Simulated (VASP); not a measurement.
# Sn (Fd-3m) in VASP: notebook

The runs below take Sn through single point, with PBEsol.

Program: VASP 6.6.1. These are calculated values, not measurements. Logs are shortened: lines on timing, memory, paths and dates and some standing lists are left out, and cuts for length are marked.

### Step 1. The cell of the first run

Symmetry: Fd-3m, No. 227, cubic system. The conventional cell has a = 6.543 Å, b = 6.543 Å, c = 6.543 Å, α = 90.00°, β = 90.00°, γ = 90.00°. Sn (site symmetry -43m) has 4 Sn at 2.83 Å within 3.7 Å.

This isn't the form of Sn at room conditions, which is tetragonal (white tin).

### Step 2. Single point, PBEsol

File INCAR:

```
  ALGO = Normal
  EDIFF = 1E-6
  ENCUT = 500
  GGA = PS
  GGA_COMPAT = F
  ISIF = 2
  ISMEAR = -1
  LASPH = T
  LCHARG = T
  LELF = T
  LREAL = F
  LVHAR = T
  LWAVE = F
  NBANDS = 21
  NELM = 120
  PREC = Accurate
  SIGMA = 0.05
```

File KPOINTS:

```
k-points
0
Gamma
  6 6 6
```

File POSCAR:

```
Sn
1.0
    0.0000000000      3.2713254722      3.2713254722
    3.2713254722      0.0000000000      3.2713254722
    3.2713254722      3.2713254722      0.0000000000
Sn
2
Direct
    1.0000000000      1.0000000000      1.0000000000
    0.2500000000      0.2500000000      0.2500000000
```

Potentials or basis: VASP PAW PBE potentials, release 64 (Sn_d).

The run is started by

```sh
$ cat potpaw_PBE.64/Sn_d/POTCAR > POTCAR
$ mpirun -np 1 vasp_std > vasp.out
```

OUTCAR:

```text
EDIFF = 1E-6
   ENCUT = 500
   GGA = PS
   ISIF = 2
   ISMEAR = -1
   LASPH = T
   LREAL = F
   NELM = 120
   PREC = Accurate

 ion  position               nearest neighbor table
   1  0.000  0.000  0.000-   2 2.83   2 2.83   2 2.83   2 2.83
   2  0.250  0.250  0.250-   1 2.83   1 2.83   1 2.83   1 2.83

  LATTYP: Found a face centered cubic cell.
 ALAT       =     6.5426509444

  Lattice vectors:

 A1 = (   0.0000000000,   3.2713254722,   3.2713254722)
 A2 = (   3.2713254722,   0.0000000000,   3.2713254722)
 A3 = (   3.2713254722,   3.2713254722,   0.0000000000)

Analysis of symmetry for initial positions (statically):
=====================================================================
 Subroutine PRICEL returns:
 Original cell was already a primitive cell.

 Routine SETGRP: Setting up the symmetry group for a
 face centered cubic supercell.

 Subroutine GETGRP returns: Found 48 space group operations
 (whereof 24 operations were pure point group operations)
 out of a pool of 48 trial point group operations.

The static configuration has the point symmetry T_d .
 The point group associated with its full space group is O_h .

Analysis of symmetry for dynamics (positions and initial velocities):
=====================================================================
 Subroutine PRICEL returns:
 Original cell was already a primitive cell.

 Routine SETGRP: Setting up the symmetry group for a
 face centered cubic supercell.

 Subroutine GETGRP returns: Found 48 space group operations
 (whereof 24 operations were pure point group operations)
 out of a pool of 48 trial point group operations.

The dynamic configuration has the point symmetry T_d .
 The point group associated with its full space group is O_h .

 Subroutine INISYM returns: Found 48 space group operations
 (whereof 24 operations are pure point group operations),
 and found     1 'primitive' translations

----------------------------------------------------------------------------------------

                                     Primitive cell

  volume of cell :      70.0166

  direct lattice vectors                    reciprocal lattice vectors
     0.000000000  3.271325472  3.271325472    -0.152843245  0.152843245  0.152843245
     3.271325472  0.000000000  3.271325472     0.152843245 -0.152843245  0.152843245
     3.271325472  3.271325472  0.000000000     0.152843245  0.152843245 -0.152843245

  length of vectors
     4.626352850  4.626352850  4.626352850     0.264732266  0.264732266  0.264732266

  position of ions in fractional coordinates (direct lattice)
     0.000000000  0.000000000  0.000000000
     0.250000000  0.250000000  0.250000000

  ion indices of the primitive-cell ions
   primitive index   ion index
                 1           1
                 2           2

----------------------------------------------------------------------------------------

 KPOINTS: k-points

Automatic generation of k-mesh.
 Grid dimensions read from file:
 generate k-points for:    6    6    6

 Generating k-lattice:

  Cartesian coordinates                     Fractional coordinates (reciprocal lattice)
    -0.025473874  0.025473874  0.025473874     0.166666667  0.000000000  0.000000000
     0.025473874 -0.025473874  0.025473874     0.000000000  0.166666667  0.000000000
     0.025473874  0.025473874 -0.025473874     0.000000000  0.000000000  0.166666667

  Length of vectors
     0.044122044  0.044122044  0.044122044

  Shift w.r.t. Gamma in fractional coordinates (k-lattice)
     0.000000000  0.000000000  0.000000000

 Subroutine IBZKPT returns following result:
 ===========================================

 Found     16 irreducible k-points:

 Following reciprocal coordinates:
            Coordinates               Weight
  0.000000  0.000000  0.000000      1.000000
  0.166667  0.000000  0.000000      8.000000
  0.333333  0.000000  0.000000      8.000000
  0.500000  0.000000  0.000000      4.000000
  0.166667  0.166667  0.000000      6.000000
  0.333333  0.166667  0.000000     24.000000
[... 8 lines left out ...]
 -0.333333  0.333333  0.166667     24.000000
 -0.333333  0.500000  0.166667     12.000000
   k-points           NKPTS =     16   k-points in BZ     NKDIM =     16   number of bands    NBANDS=     21
   number of dos      NEDOS =    301   number of ions     NIONS =      2
   total plane-waves  NPLWV =  46656
   dimension x,y,z NGX =    36 NGY =   36 NGZ =   36
   dimension x,y,z NGXF=    72 NGYF=   72 NGZF=   72
   ions per type =               2
   NGX,Y,Z   is equivalent  to a cutoff of  12.94, 12.94, 12.94 a.u.
   NGXF,Y,Z  is equivalent  to a cutoff of  25.87, 25.87, 25.87 a.u.
 SYSTEM =  unknown system
   PREC   = accura    normal or accurate (medium, high low for compatibility)
   ISTART =      0    job   : 0-new  1-cont  2-samecut
   ICHARG =      2    charge: 1-file 2-atom 10-const
   ISPIN  =      1    spin polarized calculation?
   LNONCOLLINEAR =      F non collinear calculations
   LSORBIT =      F    spin-orbit coupling
   LASPH  =      T    aspherical Exc in radial PAW
   ENCUT  =  500.0 eV  36.75 Ry    6.06 a.u.   8.43  8.43  8.43*2*pi/ulx,y,z
   NELM   =    120;   NELMIN=  2; NELMDL= -5     # of ELM steps
   EDIFF  = 0.1E-05   stopping-criterion for ELM
   LREAL  =      F    real-space projection
   EDIFFG = 0.1E-04   stopping-criterion for IOM
   NSW    =      0    number of steps for IOM
   IBRION =     -1    ionic relax: 0-MD 1-quasi-New 2-CG
   NFREE  =      0    steps in history (QN), initial steepest desc. (CG)
   ISIF   =      2    stress and relaxation
   ISYM   =      2    0-nonsym 1-usesym 2-fastsym
   POTIM  = 0.5000    time-step for ionic-motion
   TEBEG  =    0.0;   TEEND  =   0.0 temperature during run
   PSTRESS=    0.0 pullay stress
   NELECT =      28.0000    total number of electrons
   NUPDOWN=      -1.0000    fix difference up-down
   EMIN   =  10.00;   EMAX   =-10.00  energy-range for DOS
   EFERMI =   0.00;   METHOD = LEGACY
   ISMEAR =    -1;   SIGMA  =   0.05  broadening in eV -4-tet -1-fermi 0-gaus
   EFERMI_NEDOS =   21; number of points for ismear=-14 and -15
   IALGO  =     38    algorithm
   IMIX   =      4    mixing-type and parameters
     AMIX     =   0.40;   BMIX     =  1.00
     AMIX_MAG =   1.60;   BMIX_MAG =  1.00
  volume/ion in A,a.u.               =      35.01       236.25
  Fermi-wavevector in a.u.,A,eV,Ry     =   1.206129  2.279253 19.793036  1.454747
  Thomas-Fermi vector in A             =   2.341805
   LORBIT       =      0    0 simple, 1 ext, 2 COOP (PROOUT), +10 PAW based schemes
   GGA     = PS    functional components
   LHFCALC =     F    Hartree Fock is set to
   AEXX    =    0.0000 exact exchange contribution
   IVDW    =     0    specifies the selected vdW correction
   LEPSILON=     F    determine dielectric tensor
   LRPA    =     F    only Hartree local field effects (RPA)
 non-spin polarized calculation
  energy-cutoff  :      500.00
  volume of cell :       70.02
 maximum number of plane-waves:      1807
 NGX is ok and might be reduce to    36

 number of electron      27.9999986 magnetization

 Free energy of the ion-electron system (eV)
  ---------------------------------------------------
  ext. energy  EPLUGINS =         0.00000000
  ---------------------------------------------------
  free energy    TOTEN  =        -8.43140007 eV

  energy without entropy =       -8.42907354  energy(sigma->0) =       -8.43023680

 E-fermi :   5.1258     XC(G=0):  -8.9541

 val. band max:        4.8982187677   @ k =   0.1667   0.0000   0.0000
 cond. band min:       5.1309972203   @ k =   0.5000   0.0000   0.0000
 fundamental gap:      0.2327784526
 Fermi energy:         5.1258384848

 k-point     1 :       0.0000    0.0000    0.0000
  band No.  band energies     occupation
      1     -16.3087      2.00000
      2     -16.3087      2.00000
      3     -16.3087      2.00000
      4     -16.2519      2.00000
      5     -16.2519      2.00000
      6     -15.9597      2.00000
[... 13 lines left out ...]
     20      13.1483      0.00000
     21      13.1483      0.00000

 k-point     2 :       0.1667    0.0000    0.0000
  band No.  band energies     occupation
      1     -16.3239      2.00000
      2     -16.3239      2.00000
      3     -16.3026      2.00000
      4     -16.2298      2.00000
      5     -16.2298      2.00000
      6     -15.9891      2.00000
[... 13 lines left out ...]
     20      12.0928      0.00000
     21      12.0928      0.00000

 k-point     3 :       0.3333    0.0000    0.0000
  band No.  band energies     occupation
      1     -16.3388      2.00000
      2     -16.3388      2.00000
      3     -16.2897      2.00000
      4     -16.2032      2.00000
      5     -16.2032      2.00000
      6     -16.0115      2.00000
[... 13 lines left out ...]
     20      12.4968      0.00000
     21      12.4968      0.00000

 k-point     4 :       0.5000    0.0000    0.0000
  band No.  band energies     occupation
      1     -16.3430      2.00000
      2     -16.3430      2.00000
      3     -16.2829      2.00000
      4     -16.1947      2.00000
      5     -16.1947      2.00000
      6     -16.0176      2.00000
[... 13 lines left out ...]
     20      13.8848      0.00000
     21      13.9164      0.00000

 k-point     5 :       0.1667    0.1667    0.0000
  band No.  band energies     occupation
      1     -16.3224      2.00000
      2     -16.3224      2.00000
      3     -16.3166      2.00000
      4     -16.2314      2.00000
      5     -16.2043      2.00000
      6     -16.0326      2.00000
[... 13 lines left out ...]
     20      11.6634      0.00000
     21      13.4543      0.00000
[... 190 lines left out ...]
     20      14.2945      0.00000
     21      15.5214      0.00000

 k-point    14 :       0.5000    0.3333    0.1667
  band No.  band energies     occupation
      1     -16.3629      2.00000
      2     -16.3575      2.00000
      3     -16.2519      2.00000
      4     -16.1761      2.00000
      5     -16.1321      2.00000
      6     -16.1055      2.00000
[... 13 lines left out ...]
     20      13.1482      0.00000
     21      14.8508      0.00000

 k-point    15 :      -0.3333    0.3333    0.1667
  band No.  band energies     occupation
      1     -16.3759      2.00000
      2     -16.3621      2.00000
      3     -16.2209      2.00000
      4     -16.1511      2.00000
      5     -16.1232      2.00000
      6     -16.1103      2.00000
[... 13 lines left out ...]
     20      14.4366      0.00000
     21      14.8017      0.00000

 k-point    16 :      -0.3333    0.5000    0.1667
  band No.  band energies     occupation
      1     -16.3701      2.00000
      2     -16.3701      2.00000
      3     -16.1913      2.00000
      4     -16.1913      2.00000
      5     -16.1045      2.00000
      6     -16.1045      2.00000
[... 13 lines left out ...]
     20      14.1101      0.00000
     21      15.3296      0.00000

------------------------ aborting loop because EDIFF is reached ----------------------------------------

  FORCE on cell =-STRESS in cart. coord.  units (eV):
  Direction    XX          YY          ZZ          XY          YZ          ZX
  --------------------------------------------------------------------------------------
  -------------------------------------------------------------------------------------
  Total       -0.0228660     -0.0228660     -0.0228660     -0.0000000      0.0000000     -0.0000000
  in kB       -0.5232390     -0.5232390     -0.5232390     -0.0000000      0.0000000     -0.0000000
  external PRESSURE =      -0.5232390 kB  Pullay stress =       0.0000000 kB

 VOLUME and BASIS-vectors are now :
 -----------------------------------------------------------------------------
  energy-cutoff  :      500.00
  volume of cell :       70.02
      direct lattice vectors                 reciprocal lattice vectors
     0.000000000  3.271325472  3.271325472    -0.152843245  0.152843245  0.152843245
     3.271325472  0.000000000  3.271325472     0.152843245 -0.152843245  0.152843245
     3.271325472  3.271325472  0.000000000     0.152843245  0.152843245 -0.152843245

 POSITION                                       TOTAL-FORCE (eV/Angst)
 -----------------------------------------------------------------------------------
      0.00000      0.00000      0.00000        -0.000000     -0.000000      0.000000
      1.63566      1.63566      1.63566         0.000000      0.000000     -0.000000
 -----------------------------------------------------------------------------------
    total drift:                                0.000000      0.000000      0.000000

  FREE ENERGIE OF THE ION-ELECTRON SYSTEM (eV)
  ---------------------------------------------------
  free  energy   TOTEN  =        -8.4314000698 eV

  energy  without entropy=       -8.4290735394  energy(sigma->0) =       -8.43023680
```

It took 38 s on 1 thread of Intel Xeon 8481C, shared host; peak memory 0.2 GiB.

What came out:

* Free energy: -8.4314 eV
* Pressure: -0.1 GPa
* Band gap on the k mesh: zero (bands 14 and 15 overlap by 0.20 eV)

Levels at points of the mesh, in eV from the Fermi level:
| k point | band 12 | band 13 | band 14 | band 15 | band 16 | band 17 |
| --- | --- | --- | --- | --- | --- | --- |
| (0.00, 0.00, 0.00) | -0.75 | 0.20 | 0.20 | 0.20 | 2.26 | 2.26 |
| (0.50, 0.00, 0.00) | -6.12 | -0.97 | -0.97 | 0.01 | 3.31 | 3.31 |
| (0.50, 0.50, 0.00) | -7.34 | -2.28 | -2.28 | 0.90 | 0.90 | 7.67 |

Caveat: the PAW data sets were made with another functional, which shifts forces and pressure a little; spin-orbit coupling is left out, which moves the levels of the heavy elements.

### Step 3. Single point, PBEsol

This run uses another cell than the first one, of 35.36 Å³/atom.

File INCAR:

```
SYSTEM = Sn
  ALGO = Normal
  EDIFF = 1E-6
  ENCUT = 500
  GGA = PS
  GGA_COMPAT = .FALSE.
  ISIF = 2
  ISMEAR = -1
  LASPH = .TRUE.
  LCHARG = .TRUE.
  LELF = .TRUE.
  LREAL = .FALSE.
  LVHAR = .TRUE.
  LWAVE = .FALSE.
  NBANDS = 21
  NELM = 120
  PREC = Accurate
  SIGMA = 0.05
```

File KPOINTS:

```
k-points
0
G
  6 6 6
  0 0 0
```

File POSCAR:

```
Sn
1.0
    0.0000000000      3.2821937430      3.2821937430
    3.2821937430      0.0000000000      3.2821937430
    3.2821937430      3.2821937430      0.0000000000
Sn
2
Direct
    1.0000000000      1.0000000000      1.0000000000
    0.2500000000      0.2500000000      0.2500000000
```

Potentials or basis: VASP PAW PBE potentials, release 64 (Sn_d).

The run is started by

```sh
$ cat potpaw_PBE.64/Sn_d/POTCAR > POTCAR
$ mpirun -np 1 vasp_std > vasp.out
```

Run time: 17 s. Hardware: 1 thread of Intel Xeon 8481C, shared host; peak memory 0.2 GiB.

It converged, with:

```yaml
Free_energy: -8.4305 eV
Pressure: -0.5 GPa
Band_gap_on_the_k_mesh: zero (bands 14 and 15 overlap by 0.21 eV)
```

Levels at points of the mesh, in eV from the Fermi level:
```csv
k point,band 11,band 12,band 13,band 14,band 15,band 16,band 17,band 18
"(0.00, 0.00, 0.00)",-10.28,-0.80,0.22,0.22,0.22,2.27,2.27,2.27
"(0.50, 0.00, 0.00)",-8.72,-6.07,-0.94,-0.94,0.00,3.32,3.32,5.67
"(0.50, 0.50, 0.00)",-7.29,-7.29,-2.23,-2.23,0.92,0.92,7.62,7.62
```

Caveat: the PAW data sets were made with another functional, which shifts forces and pressure a little; spin-orbit coupling is left out, which moves the levels of the heavy elements.

The gap in the log of VASP goes by the Fermi energy; the results here count the filled bands.